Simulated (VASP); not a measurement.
Crystal: Tm2CdC2.

```
Tm Cd C
1.0
     4.55593    0.00000    0.00000
    -2.27796    3.94555    0.00000
     0.00000    0.00000    5.50757
Tm Cd C
2 1 2
Cartesian
  0.0000 2.6304 0.0000
  2.2780 1.3152 0.0000
  0.0000 0.0000 2.7538
  0.0000 0.0000 0.6934
  0.0000 0.0000 4.8141
```

Base run:

| Quantity | Value |
| --- | --- |
| Program | VASP 6.6.1 |
| Functional | PBE |
| Potentials or basis | VASP PAW PBE potentials, release 64 (Tm_3, Cd, C), 4f in core |
| Cutoff | 600 eV |
| k mesh | 12 × 12 × 8 |
| Occupations | gaussian, width 0.1 eV |
| Spin | no spin polarisation |

Its results: band gap on the k mesh zero (bands 19 and 20 overlap by 1.19 eV); pressure 0.8 GPa; largest force 0.052 eV/Å.

Task: The run is repeated on the same cell with these changes: dispersion from none to D3(BJ). What comes out?

Result: Band gap on the k mesh zero (bands 19 and 20 overlap by 1.19 eV); pressure -1.4 GPa; largest force 0.047 eV/Å.

Dispersion adds attraction, which lowers the pressure at fixed volume and, as a term added to the energy, leaves the levels alone.

Caveats: spin-orbit coupling is left out, which moves the levels of the heavy elements; the 4f electrons are frozen in the core, so they carry no moment and show no levels; three body term missing (at least some runs).

Wall-clock times with 5 atoms in the input: PBE single point, 4.1 min; PBE+D3(BJ) single point, 4.5 min. They ran on one MPI rank of Intel Xeon Platinum 8488C (Sapphire Rapids). Launch command: `mpirun -np 1 vasp_std > vasp.out`. Each time covers all that its run computed. The hosts were shared with other jobs.
